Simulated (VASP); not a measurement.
Runs of VASP 6.6.1 on MoS2. The structure is that of space group R3m (No. 160), or close to it. The cells are those of the table. 

```tsv
cell	gap on the mesh (eV)	pressure (GPa)	largest force (eV/Å)
a = 6.359 Å, angles 30.8°, 3 atoms	0.36	(a)	1.28
a = 7.339 Å, angles 24.5°, 3 atoms	(b)	-17.2	3.52
a = 6.586 Å, angles 29.1°, 3 atoms	0.89	-16.8	1.91
a = 6.825 Å, angles 27.5°, 3 atoms	1.03	-17.2	2.51
a = 7.076 Å, angles 26.0°, 3 atoms	(c)	-17.4	3.05
```

Alike in all rows: task single point; level PBE+D3(BJ); potentials or basis VASP PAW PBE potentials, release 64 (Mo_sv, S); no spin polarisation; k mesh 12 × 12 × 12; cutoff (eV) 520; smearing gaussian 0.05 eV.

Question: Fill in the values left out.

Answer: (a) -16.2; (b) 0.69; (c) 0.90.

Caveats: forces of over 1 eV/Å act on the atoms, so gaps and moduli don't describe the material at rest; the stress differs along the axes, from -18 to -12 GPa (at least some runs); the stress differs along the axes, from -37 to -7 GPa (at least some runs); the cell stands under tension (at least some runs); the stress differs along the axes, from -25 to -13 GPa (at least some runs); the stress differs along the axes, from -31 to -11 GPa (at least some runs).

A k mesh can miss the band edges, and the runs leave out spin-orbit coupling on Mo.

Run times: 5 timed runs behind this (PBE+D3(BJ) single point; inputs of 3 atoms) took 3.5 to 6.9 min of wall time each (median 5.5 min), on one MPI rank of Intel Xeon 6975P-C (Granite Rapids). Launch command: `mpirun -np 1 vasp_std > vasp.out`. The hosts were shared, so the times are rough.
